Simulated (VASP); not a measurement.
# HClF2: relaxation of cell and atoms with PBE+D3(BJ)

The system is HClF2.

```
H Cl F
1.0
     3.62859    0.00000    0.00000
    -1.81430    3.14245    0.00000
     0.00000    0.00000    6.21430
H Cl F
1 1 2
Direct
  0.00000 0.00000 0.50000
  0.00000 0.00000 0.00000
  0.00000 0.00000 0.27624
  0.00000 0.00000 0.72376
```

The cell was generated, and may not be a known phase.

```
Program                : VASP 6.6.1
Task                   : relaxation of cell and atoms
Functional             : PBE
Dispersion             : D3(BJ)
Potentials or basis    : VASP PAW PBE potentials, release 64 (H, Cl, F)
Cutoff                 : 600 eV
k mesh                 : 6 × 6 × 4
Occupations            : gaussian, width 0.1 eV
Spin                   : no spin polarisation
Dipole correction      : no
Further INCAR settings : ALGO = Normal; EDIFF = 1e-06; IBRION = 2; EDIFFG = -0.04; NSW = 90; ISIF = 3
```

| Item | Value |
| --- | --- |
| Relaxed volume | 17.35 Å³/atom |
| Relaxed cell | a = 3.642 Å, b = 3.642 Å, c = 6.044 Å, α = 90.00°, β = 90.00°, γ = 120.00° |
| Space group after relaxing (to 0.1 Å) | P6/mmm (No. 191) |
| Energy gained by relaxing | 369.6 meV/atom |
| Ionic steps | 10 |
| Pressure after relaxing | 0.2 GPa |
| Largest force after relaxing | 0.017 eV/Å |
| Band gap on the k mesh | 1.05 eV |
| Dispersion energy per atom | -0.052 eV |

Forces in eV/Å, atoms in the order of the input:
```
H    0.000  0.000  0.000
Cl   0.000  0.000  0.000
F    0.000  0.000  0.017
F    0.000  0.000 -0.017
```

The path:
```csv
step,energy change (eV),largest force (eV/Å),pressure (GPa),volume (Å³)
1,0.0000,6.1569,3.08,70.86
2,-1.0709,1.1134,-4.74,74.36
3,-1.2192,0.5873,-5.64,73.33
4,-1.1606,3.8122,5.47,67.59
5,-1.4373,0.8567,-1.36,70.38
6,-1.4742,0.3761,0.36,69.24
7,-1.4779,0.0758,-0.15,69.50
8,-1.4778,0.0969,-0.08,69.48
9,-1.4782,0.0323,0.34,69.38
10,-1.4784,0.0166,0.18,69.42
```

Final structure:
```
CELL_PARAMETERS angstrom
3.64177 0.00000 0.00000
-1.82088 3.15387 0.00000
0.00000 0.00000 6.04376
ATOMIC_POSITIONS crystal
H 0.00000 0.00000 0.50000
Cl 0.00000 0.00000 0.00000
F 0.00000 0.00000 0.31236
F 0.00000 0.00000 0.68764
```

Levels at points of the mesh, in eV from the valence-band top:
```tsv
k point	band 9	band 10	band 11	band 12	band 13	band 14
(0.00, 0.00, 0.00)	-2.89	-0.12	-0.12	2.99	6.40	9.33
(0.50, 0.00, 0.00)	-2.96	-1.38	-0.41	3.21	9.27	10.17
(0.00, 0.00, 0.50)	-3.24	0.00	0.00	1.05	7.34	7.69
(0.50, 0.00, 0.50)	-3.17	-1.12	-0.27	1.36	9.70	10.07
```

It took 100 s on 1 thread of Intel(R) Xeon(R) 6975P-C (Granite Rapids), on a shared host, peak memory 0.22 GiB.

A k mesh can miss the band edges.
